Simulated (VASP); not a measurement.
A run of VASP 6.6.1 is set up as follows.

Contents of INCAR:

```
  PREC = Accurate
  ENCUT = 520
  EDIFF = 1E-7
  ISMEAR = 0
  SIGMA = 0.1
  LREAL = F
  LASPH = T
  NELM = 100
  ALGO = Fast
  ISIF = 2
  LWAVE = F
  LCHARG = F
  GGA = PE
  NBANDS = 37
```

File KPOINTS:

```
regular mesh
0
Gamma
  6 6 2
```

The input POSCAR:

```
ZnOs2
1.0
    2.7683237056      0.0000000000      0.0000000000
   -1.3841618528      2.3974386550      0.0000000000
    0.0000000000      0.0000000000     13.0027728388
Zn Os
2 4
Direct
    0.3333333333      0.6666666667      0.2500000000
    0.6666666667      0.3333333333      0.7500000000
    0.3333333333      0.6666666667      0.5787801830
    0.6666666667      0.3333333333      0.0787801830
    0.3333333333      0.6666666667      0.9212198170
    0.6666666667      0.3333333333      0.4212198170
```

Potentials or basis: VASP PAW PBE potentials, release 64 (Zn, Os).

Command:

```bash
$ cat potpaw_PBE.64/Zn/POTCAR potpaw_PBE.64/Os/POTCAR > POTCAR
$ mpirun -np 1 vasp_std > vasp.out
```

Question: Predict the largest force.

Answer: 0.068 eV/Å.

Question: Estimate the band gap on the k mesh.

Answer: Zero (bands 28 and 29 overlap by 2.05 eV).

Question: Estimate the pressure.

Answer: 0.3 GPa.

Stress tensor (GPa, compression positive):
```
0.19 0.00 0.00
0.00 0.19 0.00
0.00 0.00 0.48
```

Caveat: the k points lie up to 0.44 Å⁻¹ apart, too coarse for converged energies and pressures of a metal; spin-orbit coupling is left out, which moves the levels of the heavy elements.

The PBE single point behind this (6 atoms in its input) needed 62 s of wall time on one MPI rank of Intel Xeon Platinum 8488C (Sapphire Rapids). The host was shared with other jobs, which can slow a run.
